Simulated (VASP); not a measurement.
Here is a VASP 6.6.1 calculation.

Contents of INCAR:

```
  PREC = Accurate
  ENCUT = 520
  EDIFF = 1E-7
  ISMEAR = 0
  SIGMA = 0.01
  LREAL = False
  LASPH = True
  NELM = 100
  ALGO = Normal
  ISIF = 2
  LWAVE = False
  LCHARG = False
  LDIPOL = True
  IDIPOL = 3
  DIPOL = 0.5 0.5 0.312
  GGA = PE
  NBANDS = 19
```

KPOINTS

```
Automatic mesh
0
Gamma
  12 12 1
```

POSCAR

```
CrO2
1.0
    2.5992216588      0.0000000000      0.0000000000
   -1.2996108294      2.2509919866      0.0000000000
    0.0000000000      0.0000000000     28.8147732808
Cr O
1 2
Direct
    0.3333333333      0.6666666667      0.3123397818
    0.6666666667      0.3333333333      0.3520775872
    0.6666666667      0.3333333333      0.2726019764
```

Potentials or basis: VASP PAW PBE potentials, release 64 (Cr_pv, O).

Launch:

```console
$ cat potpaw_PBE.64/Cr_pv/POTCAR potpaw_PBE.64/O/POTCAR > POTCAR
$ mpirun -np 1 vasp_std > vasp.out
```

Predict the largest force.

0.644 eV/Å.

Predict the band gap on the k mesh.

0.40 eV, indirect (least direct gap 1.65 eV).

Forces in eV/Å, atoms in the order of the input:
```
Cr   0.000  0.000  0.000
O    0.000  0.000  0.644
O    0.000  0.000 -0.644
```

Spin polarisation is off, so any magnetic state and its effect on volume and gap are missing.

The PBE single point behind this (3 atoms in its input) took 82 s (wall time) on one MPI rank of Intel Xeon Platinum 8375C (Ice Lake). The host was shared with other jobs.
